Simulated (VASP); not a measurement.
Wanted: the native input for a VASP 6.6.1 run.

* Task: relaxation of cell and atoms
* Functional: PBE
* Potentials or basis: VASP PAW PBE potentials, release 64 (Pb_d, C)
* Cutoff: 600 eV
* k mesh: 6 × 6 × 5
* Occupations: gaussian, width 0.2 eV
* Spin: no spin polarisation
* Dipole correction: no
* Further INCAR settings: ALGO = Normal; EDIFF = 1e-07; IBRION = 2; EDIFFG = -0.08; NSW = 36; ISIF = 3

The structure of PbC lies in POSCAR:

```
PbC
1.0
    3.5436420900      0.0000000000      0.0000000000
    0.0000000000      3.5436420900      0.0000000000
    0.0000000000      0.0000000000      4.2987288500
Pb C
1 1
Direct
    0.0000000000      0.0000000000      0.0000000000
    0.0000000000      0.0000000000      0.5000000000
```

The cell was generated, and may not be a known phase.

These files were run (other wordings do the same):

INCAR

```
SYSTEM = PbC
  PREC = Accurate
  ENCUT = 600
  EDIFF = 1E-7
  ISMEAR = 0
  SIGMA = 0.2
  LREAL = .FALSE.
  LASPH = .TRUE.
  NELM = 120
  ALGO = Normal
  ISIF = 3
  LWAVE = .FALSE.
  LCHARG = .FALSE.
  GGA = PE
  IBRION = 2
  NSW = 36
  EDIFFG = -0.08
  GGA_COMPAT = .FALSE.
  NELMIN = 4
```

KPOINTS

```
Automatic mesh
0
G
  6 6 5
  0 0 0
```

Potentials or basis: VASP PAW PBE potentials, release 64 (Pb_d, C).

Command:

```console
$ cat potpaw_PBE.64/Pb_d/POTCAR potpaw_PBE.64/C/POTCAR > POTCAR
$ mpirun -np 1 vasp_std > vasp.out
```

It gave:

The relaxed volume is 22.85 Å³/atom, the relaxed cell is a = 3.104 Å, b = 3.104 Å, c = 4.742 Å, α = 90.00°, β = 90.00°, γ = 90.00° and the space group after relaxing (to 0.1 Å) is P4/mmm (No. 123). The energy gained by relaxing is 132.9 meV/atom. The ionic steps are 14 and the pressure after relaxing is -0.2 GPa. The band gap on the k mesh is zero (bands 9 and 10 overlap by 3.65 eV).

Caveat: the volume moved by over 15 % at a fixed basis, so the end points are rough; spin-orbit coupling is left out, which moves the levels of the heavy elements.

Run time: 6.8 min on 1 thread of Intel Xeon 8481C (shared host), peak memory 0.2 GiB.
